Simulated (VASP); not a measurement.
# Ba (Im-3m) in VASP: single point with PBEsol

Aim: the single point of Ba with PBEsol.

All numbers are computed with VASP 6.6.1; they aren't measurements. Logs are shortened: lines on timing, memory, paths and dates and some standing lists are left out, and cuts for length are marked.

## (1) The cell of the first run

Symmetry: Im-3m, No. 229, cubic system. The conventional cell has a = 4.887 Å, b = 4.887 Å, c = 4.887 Å, α = 90.00°, β = 90.00°, γ = 90.00°. Within 5.6 Å of Ba (site symmetry m-3m) lie 14 Ba at 4.23 to 4.89 Å.

## (2) Single point, PBEsol

Contents of POSCAR:

```
Ba
1.0
   -2.4434032992      2.4434032992      2.4434032992
    2.4434032992     -2.4434032992      2.4434032992
    2.4434032992      2.4434032992     -2.4434032992
Ba
1
Direct
    0.0000000000      0.0000000000      0.0000000000
```

Contents of INCAR.step1:

```
SYSTEM = Ba
PREC = Accurate
ENCUT = 400
EDIFF = 1E-6
ISMEAR = 0
SIGMA = 0.05
LREAL = .False.
LASPH = .True.
NELM = 120
ALGO = Normal
ISIF = 2
LWAVE = .False.
LCHARG = .True.
GGA = PS
NBANDS = 11
GGA_COMPAT = .False.
NEDOS = 2001
LORBIT = 11
```

Contents of KPOINTS.step1:

```
Automatic mesh
0
Gamma
  12 12 12
  0 0 0
```

Contents of INCAR.step2:

```
SYSTEM = Ba
PREC = Accurate
ENCUT = 400
EDIFF = 1E-6
ISMEAR = -5
SIGMA = 0.05
LREAL = .False.
LASPH = .True.
NELM = 120
ALGO = Normal
ISIF = 2
LWAVE = .False.
LCHARG = .False.
GGA = PS
LORBIT = 11
NEDOS = 2001
ICHARG = 11
GGA_COMPAT = .False.
```

Contents of KPOINTS.step2:

```
Automatic mesh
0
Gamma
  18 18 18
  0 0 0
```

Potentials or basis: VASP PAW PBE potentials, release 64 (Ba_sv).

The run is started by

```console
$ cat potpaw_PBE.64/Ba_sv/POTCAR > POTCAR
$ cp INCAR.step1 INCAR
$ cp KPOINTS.step1 KPOINTS
$ mpirun -np 1 vasp_std > vasp.out
$ cp INCAR.step2 INCAR
$ cp KPOINTS.step2 KPOINTS
$ mpirun -np 1 vasp_std > vasp.out
```

OUTCAR:

```text
SYSTEM = Ba
   PREC = Accurate
   ENCUT = 400
   EDIFF = 1E-6
   ISMEAR = -5
   LREAL = .False.
   LASPH = .True.
   NELM = 120
   ISIF = 2
   GGA = PS
   LORBIT = 11
   ICHARG = 11

 ion  position               nearest neighbor table
   1  0.000  0.000  0.000-

  LATTYP: Found a body centered cubic cell.
 ALAT       =     4.8868065984

  Lattice vectors:

 A1 = (  -2.4434032992,   2.4434032992,   2.4434032992)
 A2 = (   2.4434032992,  -2.4434032992,   2.4434032992)
 A3 = (   2.4434032992,   2.4434032992,  -2.4434032992)

Analysis of symmetry for initial positions (statically):
=====================================================================
 Subroutine PRICEL returns:
 Original cell was already a primitive cell.

 Routine SETGRP: Setting up the symmetry group for a
 body centered cubic supercell.

 Subroutine GETGRP returns: Found 48 space group operations
 (whereof 48 operations were pure point group operations)
 out of a pool of 48 trial point group operations.

The static configuration has the point symmetry O_h .

Analysis of symmetry for dynamics (positions and initial velocities):
=====================================================================
 Subroutine PRICEL returns:
 Original cell was already a primitive cell.

 Routine SETGRP: Setting up the symmetry group for a
 body centered cubic supercell.

 Subroutine GETGRP returns: Found 48 space group operations
 (whereof 48 operations were pure point group operations)
 out of a pool of 48 trial point group operations.

The dynamic configuration has the point symmetry O_h .

 Subroutine INISYM returns: Found 48 space group operations
 (whereof 48 operations are pure point group operations),
 and found     1 'primitive' translations

----------------------------------------------------------------------------------------

                                     Primitive cell

  volume of cell :      58.3506

  direct lattice vectors                    reciprocal lattice vectors
    -2.443403299  2.443403299  2.443403299     0.000000000  0.204632612  0.204632612
     2.443403299 -2.443403299  2.443403299     0.204632612  0.000000000  0.204632612
     2.443403299  2.443403299 -2.443403299     0.204632612  0.204632612  0.000000000

  length of vectors
     4.232098658  4.232098658  4.232098658     0.289394216  0.289394216  0.289394216

  position of ions in fractional coordinates (direct lattice)
     0.000000000  0.000000000  0.000000000

  ion indices of the primitive-cell ions
   primitive index   ion index
                 1           1

----------------------------------------------------------------------------------------

 KPOINTS: Automatic mesh

Automatic generation of k-mesh.
 Grid dimensions read from file:
 generate k-points for:   18   18   18

 Generating k-lattice:

  Cartesian coordinates                     Fractional coordinates (reciprocal lattice)
     0.000000000  0.011368478  0.011368478     0.055555556  0.000000000  0.000000000
     0.011368478  0.000000000  0.011368478     0.000000000  0.055555556  0.000000000
     0.011368478  0.011368478  0.000000000     0.000000000  0.000000000  0.055555556

  Length of vectors
     0.016077456  0.016077456  0.016077456

  Shift w.r.t. Gamma in fractional coordinates (k-lattice)
     0.000000000  0.000000000  0.000000000

 TETIRR: Found   6794 inequivalent tetrahedra from    34992

 Subroutine IBZKPT returns following result:
 ===========================================

 Found    195 irreducible k-points:

 Following reciprocal coordinates:
            Coordinates               Weight
  0.000000  0.000000  0.000000      1.000000
  0.055556  0.000000  0.000000     12.000000
  0.111111  0.000000  0.000000     12.000000
  0.166667  0.000000  0.000000     12.000000
  0.222222  0.000000  0.000000     12.000000
  0.277778  0.000000  0.000000     12.000000
[... 16 lines left out ...]
  0.333333  0.111111 -0.000000     48.000000
  0.388889  0.111111  0.000000     48.000000
 [... further k-points ...]
   k-points           NKPTS =    195   k-points in BZ     NKDIM =    195   number of bands    NBANDS=      9
   number of dos      NEDOS =   2001   number of ions     NIONS =      1
   total plane-waves  NPLWV =  21952
   dimension x,y,z NGX =    28 NGY =   28 NGZ =   28
   dimension x,y,z NGXF=    56 NGYF=   56 NGZF=   56
   ions per type =               1
   NGX,Y,Z   is equivalent  to a cutoff of  11.00, 11.00, 11.00 a.u.
   NGXF,Y,Z  is equivalent  to a cutoff of  22.00, 22.00, 22.00 a.u.
 SYSTEM =  Ba
   PREC   = accura    normal or accurate (medium, high low for compatibility)
   ISTART =      0    job   : 0-new  1-cont  2-samecut
   ICHARG =     11    charge: 1-file 2-atom 10-const
   ISPIN  =      1    spin polarized calculation?
   LNONCOLLINEAR =      F non collinear calculations
   LSORBIT =      F    spin-orbit coupling
   LASPH  =      T    aspherical Exc in radial PAW
   ENCUT  =  400.0 eV  29.40 Ry    5.42 a.u.   6.90  6.90  6.90*2*pi/ulx,y,z
   NELM   =    120;   NELMIN=  2; NELMDL=  0     # of ELM steps
   EDIFF  = 0.1E-05   stopping-criterion for ELM
   LREAL  =      F    real-space projection
   EDIFFG = 0.1E-04   stopping-criterion for IOM
   NSW    =      0    number of steps for IOM
   IBRION =     -1    ionic relax: 0-MD 1-quasi-New 2-CG
   NFREE  =      0    steps in history (QN), initial steepest desc. (CG)
   ISIF   =      2    stress and relaxation
   ISYM   =      2    0-nonsym 1-usesym 2-fastsym
   POTIM  = 0.5000    time-step for ionic-motion
   TEBEG  =    0.0;   TEEND  =   0.0 temperature during run
   PSTRESS=    0.0 pullay stress
   NELECT =      10.0000    total number of electrons
   NUPDOWN=      -1.0000    fix difference up-down
   EMIN   =  10.00;   EMAX   =-10.00  energy-range for DOS
   EFERMI =   0.00;   METHOD = LEGACY
   ISMEAR =    -5;   SIGMA  =   0.05  broadening in eV -4-tet -1-fermi 0-gaus
   EFERMI_NEDOS =   21; number of points for ismear=-14 and -15
   IALGO  =     38    algorithm
   IMIX   =      4    mixing-type and parameters
     AMIX     =   0.40;   BMIX     =  1.00
     AMIX_MAG =   1.60;   BMIX_MAG =  1.00
  volume/ion in A,a.u.               =      58.35       393.77
  Fermi-wavevector in a.u.,A,eV,Ry     =   0.909340  1.718404 11.250650  0.826899
  Thomas-Fermi vector in A             =   2.033373
   LORBIT       =     11    0 simple, 1 ext, 2 COOP (PROOUT), +10 PAW based schemes
   GGA     = PS    functional components
   LHFCALC =     F    Hartree Fock is set to
   AEXX    =    0.0000 exact exchange contribution
   IVDW    =     0    specifies the selected vdW correction
   LEPSILON=     F    determine dielectric tensor
   LRPA    =     F    only Hartree local field effects (RPA)
 non-spin polarized calculation
 Fermi weights with tetrahedron method with Bloechl corrections
  energy-cutoff  :      400.00
  volume of cell :       58.35
 maximum number of plane-waves:      1084

 number of electron      10.0000002 magnetization

 Free energy of the ion-electron system (eV)
  ---------------------------------------------------
  ext. energy  EPLUGINS =         0.00000000
  ---------------------------------------------------
  free energy    TOTEN  =        -2.14939132 eV

  energy without entropy =       -2.14939132  energy(sigma->0) =       -2.14939132

 E-fermi :   1.7659     XC(G=0):  -7.7601

 val. band max:        1.7791221705   @ k =   0.2778   0.2778   0.0556
 cond. band min:       1.7651117177   @ k =  -0.3333   0.3333   0.3333
 fundamental gap:     -0.0140104528
 Fermi energy:         1.7658799031

 k-point     1 :       0.0000    0.0000    0.0000
  band No.  band energies     occupation
      1     -26.9395      2.00000
      2     -11.8203      2.00000
      3     -11.8203      2.00000
      4     -11.8203      2.00000
      5      -1.0097      2.00000
      6       3.6890      0.00000
      7       3.6890      0.00000
      8       3.6890      0.00000
      9       5.2316      0.00000

 k-point     2 :       0.0556    0.0000    0.0000
  band No.  band energies     occupation
      1     -26.9377      2.00000
      2     -11.8400      2.00000
      3     -11.8262      2.00000
      4     -11.8205      2.00000
      5      -0.9453      2.00000
      6       3.6349      0.00000
      7       3.6647      0.00000
      8       3.7541      0.00000
      9       5.1309      0.00000

 k-point     3 :       0.1111    0.0000    0.0000
  band No.  band energies     occupation
      1     -26.9324      2.00000
      2     -11.8958      2.00000
      3     -11.8431      2.00000
      4     -11.8209      2.00000
      5      -0.7586      2.00000
      6       3.4891      0.00000
      7       3.5673      0.00000
      8       3.9479      0.00000
      9       4.9813      0.00000

 k-point     4 :       0.1667    0.0000    0.0000
  band No.  band energies     occupation
      1     -26.9244      2.00000
      2     -11.9795      2.00000
      3     -11.8688      2.00000
      4     -11.8216      2.00000
      5      -0.4690      2.00000
      6       3.2889      0.00000
      7       3.3662      0.00000
      8       4.2660      0.00000
      9       4.8583      0.00000
[... 205 lines left out ...]
 k-point    22 :       0.2778    0.1111   -0.0000
  band No.  band energies     occupation
      1     -26.8911      2.00000
      2     -12.2744      2.00000
      3     -11.9757      2.00000
      4     -11.8491      2.00000
      5       0.7389      2.00000
      6       2.6233      0.00000
      7       2.7794      0.00000
      8       4.9358      0.00000
      9       5.6998      0.00000

 k-point    23 :       0.3333    0.1111   -0.0000
  band No.  band energies     occupation
      1     -26.8834      2.00000
      2     -12.3374      2.00000
      3     -12.0059      2.00000
      4     -11.8505      2.00000
      5       0.9347      2.00000
      6       2.5431      0.00000
      7       2.8410      0.00000
      8       5.0663      0.00000
      9       5.7640      0.00000

 k-point    24 :       0.3889    0.1111    0.0000
  band No.  band energies     occupation
      1     -26.8784      2.00000
      2     -12.3777      2.00000
      3     -12.0256      2.00000
      4     -11.8514      2.00000
      5       1.0109      2.00000
      6       2.4852      0.00000
      7       3.0134      0.00000
      8       5.0949      0.00000
      9       5.8552      0.00000

 [... further k-points ...]

------------------------ aborting loop because EDIFF is reached ----------------------------------------

  FORCE on cell =-STRESS in cart. coord.  units (eV):
  Direction    XX          YY          ZZ          XY          YZ          ZX
  --------------------------------------------------------------------------------------
  -------------------------------------------------------------------------------------
  Total        0.0199548      0.0199548      0.0199548      0.0000000      0.0000000     -0.0000000
  in kB        0.5479140      0.5479140      0.5479140      0.0000000      0.0000000     -0.0000000
  external PRESSURE =       0.5479140 kB  Pullay stress =       0.0000000 kB

 VOLUME and BASIS-vectors are now :
 -----------------------------------------------------------------------------
  energy-cutoff  :      400.00
  volume of cell :       58.35
      direct lattice vectors                 reciprocal lattice vectors
    -2.443403299  2.443403299  2.443403299     0.000000000  0.204632612  0.204632612
     2.443403299 -2.443403299  2.443403299     0.204632612  0.000000000  0.204632612
     2.443403299  2.443403299 -2.443403299     0.204632612  0.204632612  0.000000000

 POSITION                                       TOTAL-FORCE (eV/Angst)
 -----------------------------------------------------------------------------------
      0.00000      0.00000      0.00000         0.000000     -0.000000      0.000000
 -----------------------------------------------------------------------------------
    total drift:                               -0.000000     -0.000000      0.000000

  FREE ENERGIE OF THE ION-ELECTRON SYSTEM (eV)
  ---------------------------------------------------
  free  energy   TOTEN  =        -2.1493913160 eV

  energy  without entropy=       -2.1493913160  energy(sigma->0) =       -2.14939132

 total charge

# of ion       s       p       d       tot
------------------------------------------
    1        2.071   5.531   0.302   7.904
```

Wall time 92 s (1 thread of Intel Xeon 8259CL, shared host); peak memory 0.2 GiB.

Results:

```
Valence electrons inside the program's atomic spheres : Ba 7.90
```

Caveat: the PAW data sets were made with another functional, which shifts forces and pressure a little; spin-orbit coupling is left out, which moves the levels of the heavy elements.
